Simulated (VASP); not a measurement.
# CeO2 (Fm-3m) in VASP: electric field gradients with PBEsol

Aim: the electric field gradients of CeO2 with PBEsol.

Program: VASP 6.6.1. These are calculated values, not measurements. Logs are shortened: lines on timing, memory, paths and dates and some standing lists are left out, and cuts for length are marked.

## (1) The cell of the first run

Symmetry: Fm-3m, No. 225, cubic system. The conventional cell has a = 5.407 Å, b = 5.407 Å, c = 5.407 Å, α = 90.00°, β = 90.00°, γ = 90.00°. Ce (site symmetry m-3m) has 8 O at 2.34 Å within 3.1 Å. O (site symmetry -43m) has 4 Ce at 2.34 Å and 6 O at 2.70 Å within 3.1 Å.

## (2) Electric field gradients, PBEsol

File INCAR:

```
PREC = Accurate
ENCUT = 520
EDIFF = 1E-8
ISMEAR = 0
SIGMA = 0.05
LREAL = F
LASPH = T
NELM = 200
ALGO = Normal
ISIF = 2
LWAVE = F
LCHARG = F
GGA = PS
LEFG = T
NBANDS = 19
GGA_COMPAT = F
LMAXMIX = 6
```

File KPOINTS:

```
Automatic mesh
0
Gamma
  12 12 12
```

File POSCAR:

```
CeO2
1.0
    0.0000000000      2.7036500000      2.7036500000
    2.7036500000      0.0000000000      2.7036500000
    2.7036500000      2.7036500000      0.0000000000
Ce O
1 2
Direct
    0.0000000000      0.0000000000      0.0000000000
    0.2500000000      0.2500000000      0.2500000000
    0.7500000000      0.7500000000      0.7500000000
```

Potentials or basis: VASP PAW PBE potentials, release 64 (Ce, O).

Started as:

```
$ cat potpaw_PBE.64/Ce/POTCAR potpaw_PBE.64/O/POTCAR > POTCAR
$ mpirun -np 1 vasp_std > vasp.out
```

OUTCAR:

```text
PREC = Accurate
   ENCUT = 520
   EDIFF = 1E-8
   ISMEAR = 0
   LREAL = F
   LASPH = T
   NELM = 200
   ISIF = 2
   GGA = PS

 ion  position               nearest neighbor table
   1  0.000  0.000  0.000-   3 2.34   3 2.34   3 2.34   2 2.34   3 2.34   2 2.34   2 2.34   2 2.34

   2  0.250  0.250  0.250-   1 2.34   1 2.34   1 2.34   1 2.34
   3  0.750  0.750  0.750-   1 2.34   1 2.34   1 2.34   1 2.34

  LATTYP: Found a face centered cubic cell.
 ALAT       =     5.4073000000

  Lattice vectors:

 A1 = (   0.0000000000,   2.7036500000,   2.7036500000)
 A2 = (   2.7036500000,   0.0000000000,   2.7036500000)
 A3 = (   2.7036500000,   2.7036500000,   0.0000000000)

Analysis of symmetry for initial positions (statically):
=====================================================================
 Subroutine PRICEL returns:
 Original cell was already a primitive cell.

 Routine SETGRP: Setting up the symmetry group for a
 face centered cubic supercell.

 Subroutine GETGRP returns: Found 48 space group operations
 (whereof 48 operations were pure point group operations)
 out of a pool of 48 trial point group operations.

The static configuration has the point symmetry O_h .

Analysis of symmetry for dynamics (positions and initial velocities):
=====================================================================
 Subroutine PRICEL returns:
 Original cell was already a primitive cell.

 Routine SETGRP: Setting up the symmetry group for a
 face centered cubic supercell.

 Subroutine GETGRP returns: Found 48 space group operations
 (whereof 48 operations were pure point group operations)
 out of a pool of 48 trial point group operations.

The dynamic configuration has the point symmetry O_h .

 Subroutine INISYM returns: Found 48 space group operations
 (whereof 48 operations are pure point group operations),
 and found     1 'primitive' translations

----------------------------------------------------------------------------------------

                                     Primitive cell

  volume of cell :      39.5259

  direct lattice vectors                    reciprocal lattice vectors
     0.000000000  2.703650000  2.703650000    -0.184935180  0.184935180  0.184935180
     2.703650000  0.000000000  2.703650000     0.184935180 -0.184935180  0.184935180
     2.703650000  2.703650000  0.000000000     0.184935180  0.184935180 -0.184935180

  length of vectors
     3.823538498  3.823538498  3.823538498     0.320317128  0.320317128  0.320317128

  position of ions in fractional coordinates (direct lattice)
     0.000000000  0.000000000  0.000000000
     0.250000000  0.250000000  0.250000000
     0.750000000  0.750000000  0.750000000

  ion indices of the primitive-cell ions
   primitive index   ion index
                 1           1
                 2           2
                 3           3

----------------------------------------------------------------------------------------

 KPOINTS: Automatic mesh

Automatic generation of k-mesh.
 Grid dimensions read from file:
 generate k-points for:   12   12   12

 Generating k-lattice:

  Cartesian coordinates                     Fractional coordinates (reciprocal lattice)
    -0.015411265  0.015411265  0.015411265     0.083333333  0.000000000  0.000000000
     0.015411265 -0.015411265  0.015411265     0.000000000  0.083333333  0.000000000
     0.015411265  0.015411265 -0.015411265     0.000000000  0.000000000  0.083333333

  Length of vectors
     0.026693094  0.026693094  0.026693094

  Shift w.r.t. Gamma in fractional coordinates (k-lattice)
     0.000000000  0.000000000  0.000000000

 Subroutine IBZKPT returns following result:
 ===========================================

 Found     72 irreducible k-points:

 Following reciprocal coordinates:
            Coordinates               Weight
  0.000000  0.000000  0.000000      1.000000
  0.083333  0.000000  0.000000      8.000000
  0.166667  0.000000  0.000000      8.000000
  0.250000  0.000000  0.000000      8.000000
  0.333333  0.000000  0.000000      8.000000
  0.416667  0.000000  0.000000      8.000000
[... 16 lines left out ...]
  0.500000  0.166667  0.000000     24.000000
 -0.416667  0.166667  0.000000     24.000000
 [... further k-points ...]
   k-points           NKPTS =     72   k-points in BZ     NKDIM =     72   number of bands    NBANDS=     19
   number of dos      NEDOS =    301   number of ions     NIONS =      3
   total plane-waves  NPLWV =  21952
   dimension x,y,z NGX =    28 NGY =   28 NGZ =   28
   dimension x,y,z NGXF=    56 NGYF=   56 NGZF=   56
   ions per type =               1   2
   NGX,Y,Z   is equivalent  to a cutoff of  12.17, 12.17, 12.17 a.u.
   NGXF,Y,Z  is equivalent  to a cutoff of  24.35, 24.35, 24.35 a.u.
 SYSTEM =  unknown system
   PREC   = accura    normal or accurate (medium, high low for compatibility)
   ISTART =      0    job   : 0-new  1-cont  2-samecut
   ICHARG =      2    charge: 1-file 2-atom 10-const
   ISPIN  =      1    spin polarized calculation?
   LNONCOLLINEAR =      F non collinear calculations
   LSORBIT =      F    spin-orbit coupling
   LASPH  =      T    aspherical Exc in radial PAW
   ENCUT  =  520.0 eV  38.22 Ry    6.18 a.u.   7.11  7.11  7.11*2*pi/ulx,y,z
   NELM   =    200;   NELMIN=  2; NELMDL= -5     # of ELM steps
   EDIFF  = 0.1E-07   stopping-criterion for ELM
   LREAL  =      F    real-space projection
   EDIFFG = 0.1E-06   stopping-criterion for IOM
   NSW    =      0    number of steps for IOM
   IBRION =     -1    ionic relax: 0-MD 1-quasi-New 2-CG
   NFREE  =      0    steps in history (QN), initial steepest desc. (CG)
   ISIF   =      2    stress and relaxation
   ISYM   =      2    0-nonsym 1-usesym 2-fastsym
   POTIM  = 0.5000    time-step for ionic-motion
   TEBEG  =    0.0;   TEEND  =   0.0 temperature during run
   PSTRESS=    0.0 pullay stress
   NELECT =      24.0000    total number of electrons
   NUPDOWN=      -1.0000    fix difference up-down
   EMIN   =  10.00;   EMAX   =-10.00  energy-range for DOS
   EFERMI =   0.00;   METHOD = LEGACY
   ISMEAR =     0;   SIGMA  =   0.05  broadening in eV -4-tet -1-fermi 0-gaus
   EFERMI_NEDOS =   21; number of points for ismear=-14 and -15
   IALGO  =     38    algorithm
   IMIX   =      4    mixing-type and parameters
     AMIX     =   0.40;   BMIX     =  1.00
     AMIX_MAG =   1.60;   BMIX_MAG =  1.00
  volume/ion in A,a.u.               =      13.18        88.91
  Fermi-wavevector in a.u.,A,eV,Ry     =   1.386282  2.619692 26.147357  1.921777
  Thomas-Fermi vector in A             =   2.510612
   LORBIT       =      0    0 simple, 1 ext, 2 COOP (PROOUT), +10 PAW based schemes
   GGA     = PS    functional components
   LHFCALC =     F    Hartree Fock is set to
   AEXX    =    0.0000 exact exchange contribution
   IVDW    =     0    specifies the selected vdW correction
   LEPSILON=     F    determine dielectric tensor
   LRPA    =     F    only Hartree local field effects (RPA)
 non-spin polarized calculation
 Gauss-broadening in eV      SIGMA  =   0.05
  energy-cutoff  :      520.00
  volume of cell :       39.53
 maximum number of plane-waves:      1090
   NGX = 15   NGY = 15   NGZ = 15

 number of electron      23.9999995 magnetization

 Free energy of the ion-electron system (eV)
  ---------------------------------------------------
  ext. energy  EPLUGINS =         0.00000000
  ---------------------------------------------------
  free energy    TOTEN  =       -27.54422471 eV

  energy without entropy =      -27.54422471  energy(sigma->0) =      -27.54422471

 E-fermi :   5.4458     XC(G=0): -11.6064

 val. band max:        5.2332099488   @ k =  -0.2500   0.2500   0.0000
 cond. band min:       7.1902821400   @ k =   0.5000   0.0000   0.0000
 fundamental gap:      1.9570721912
 Fermi energy:         5.4457733068

 k-point     1 :       0.0000    0.0000    0.0000
  band No.  band energies     occupation
      1     -27.1771      2.00000
      2     -11.0334      2.00000
      3     -10.0571      2.00000
      4      -9.3173      2.00000
      5      -9.3173      2.00000
      6      -9.3173      2.00000
[... 11 lines left out ...]
     18       8.2002      0.00000
     19       8.2002      0.00000

 k-point     2 :       0.0833    0.0000    0.0000
  band No.  band energies     occupation
      1     -27.1629      2.00000
      2     -11.3162      2.00000
      3     -10.1123      2.00000
      4      -9.3351      2.00000
      5      -9.3351      2.00000
      6      -9.0288      2.00000
[... 11 lines left out ...]
     18       8.1523      0.00000
     19       8.1523      0.00000

 k-point     3 :       0.1667    0.0000    0.0000
  band No.  band energies     occupation
      1     -27.1243      2.00000
      2     -11.8587      2.00000
      3     -10.2818      2.00000
      4      -9.3829      2.00000
      5      -9.3829      2.00000
      6      -8.4405      2.00000
[... 11 lines left out ...]
     18       8.0600      0.00000
     19       8.0600      0.00000

 k-point     4 :       0.2500    0.0000    0.0000
  band No.  band energies     occupation
      1     -27.0707      2.00000
      2     -12.3982      2.00000
      3     -10.5023      2.00000
      4      -9.4466      2.00000
      5      -9.4466      2.00000
      6      -7.8236      2.00000
[... 11 lines left out ...]
     18       8.0012      0.00000
     19       8.0012      0.00000

 k-point     5 :       0.3333    0.0000    0.0000
  band No.  band energies     occupation
      1     -27.0158      2.00000
      2     -12.8372      2.00000
      3     -10.7043      2.00000
      4      -9.5084      2.00000
      5      -9.5084      2.00000
      6      -7.2982      2.00000
[... 11 lines left out ...]
     18       7.9983      0.00000
     19       7.9984      0.00000
[... 334 lines left out ...]
      2     -12.7251      2.00000
      3     -10.9959      2.00000
      4      -9.6258      2.00000
      5      -9.1062      2.00000
      6      -7.4345      2.00000
[... 11 lines left out ...]
     18       7.9605      0.00000
     19       7.9872      0.00000

 k-point    22 :       0.4167    0.1667    0.0000
  band No.  band energies     occupation
      1     -26.9708      2.00000
      2     -12.9643      2.00000
      3     -11.3914      2.00000
      4      -9.6642      2.00000
      5      -8.8742      2.00000
      6      -7.1831      2.00000
[... 11 lines left out ...]
     18       7.9462      0.00000
     19       8.0889      0.00000

 k-point    23 :       0.5000    0.1667    0.0000
  band No.  band energies     occupation
      1     -26.9420      2.00000
      2     -13.0803      2.00000
      3     -11.6647      2.00000
      4      -9.6669      2.00000
      5      -8.7166      2.00000
      6      -7.0601      2.00000
[... 11 lines left out ...]
     18       7.9262      0.00000
     19       8.1740      0.00000

 k-point    24 :      -0.4167    0.1667    0.0000
  band No.  band energies     occupation
      1     -26.9382      2.00000
      2     -13.0632      2.00000
      3     -11.7782      2.00000
      4      -9.6335      2.00000
      5      -8.6266      2.00000
      6      -7.1028      2.00000
[... 11 lines left out ...]
     18       7.8847      0.00000
     19       8.1865      0.00000

 [... further k-points ...]
[... 5 lines left out ...]
  --------------------------------------------------------------------------------------
  -------------------------------------------------------------------------------------
  Total       -0.2492436     -0.2492436     -0.2492436      0.0000000      0.0000000     -0.0000000
  in kB      -10.1030643    -10.1030643    -10.1030643      0.0000000      0.0000000     -0.0000000
  external PRESSURE =     -10.1030643 kB  Pullay stress =       0.0000000 kB

 VOLUME and BASIS-vectors are now :
 -----------------------------------------------------------------------------
  energy-cutoff  :      520.00
  volume of cell :       39.53
      direct lattice vectors                 reciprocal lattice vectors
     0.000000000  2.703650000  2.703650000    -0.184935180  0.184935180  0.184935180
     2.703650000  0.000000000  2.703650000     0.184935180 -0.184935180  0.184935180
     2.703650000  2.703650000  0.000000000     0.184935180  0.184935180 -0.184935180

 POSITION                                       TOTAL-FORCE (eV/Angst)
 -----------------------------------------------------------------------------------
      0.00000      0.00000      0.00000         0.000000      0.000000      0.000000
      1.35183      1.35183      1.35183         0.000000     -0.000000      0.000000
      4.05548      4.05548      4.05548        -0.000000     -0.000000     -0.000000
 -----------------------------------------------------------------------------------
    total drift:                                0.000000      0.000000      0.000000

  FREE ENERGIE OF THE ION-ELECTRON SYSTEM (eV)
  ---------------------------------------------------
  free  energy   TOTEN  =       -27.5442247088 eV

  energy  without entropy=      -27.5442247088  energy(sigma->0) =      -27.54422471

 Electric field gradients (V/A^2)
---------------------------------------------------------------------
 ion       V_xx      V_yy      V_zz      V_xy      V_xz      V_yz
---------------------------------------------------------------------
   1       0.000     0.000     0.000    -0.000    -0.000    -0.000
   2      -0.000     0.000    -0.000     0.004     0.004     0.004
   3      -0.000     0.000    -0.000     0.004     0.004     0.004
---------------------------------------------------------------------

 Electric field gradients after diagonalization (V/A^2)
 (convention: |V_zz| > |V_xx| > |V_yy|)
----------------------------------------------------------------------
 ion       V_xx      V_yy      V_zz     asymmetry (V_yy - V_xx)/ V_zz
----------------------------------------------------------------------
   1       0.000     0.000    -0.001       0.000
   2      -0.004    -0.004     0.008       0.000
   3      -0.004    -0.004     0.008       0.000
----------------------------------------------------------------------

           NMR quadrupolar parameters

 Cq : quadrupolar parameter    Cq=e*Q*V_zz/h
 eta: asymmetry parameters     (V_yy - V_xx)/ V_zz
 Q  : nuclear electric quadrupole moment in mb (millibarn)
----------------------------------------------------------------------
 ion       Cq(MHz)       eta       Q (mb)
----------------------------------------------------------------------
   1      -0.000       0.000       1.000
   2       0.000       0.000       1.000
   3       0.000       0.000       1.000
----------------------------------------------------------------------
```

It took 1.9 min on 1 thread of Intel Xeon 8481C, shared host; peak memory 0.21 GiB.

Results:

| Quantity | Value |
| --- | --- |
| Free energy | -27.5442 eV |
| Pressure | -1.0 GPa |
| Band gap on the k mesh | 1.96 eV (least direct gap 2.06 eV) |
| Largest electric field gradient by atom | under 0.05 V/Å² on every atom |

Caveat: the PAW data sets were made with another functional, which shifts forces and pressure a little; spin-orbit coupling is left out, which moves the levels of the heavy elements.
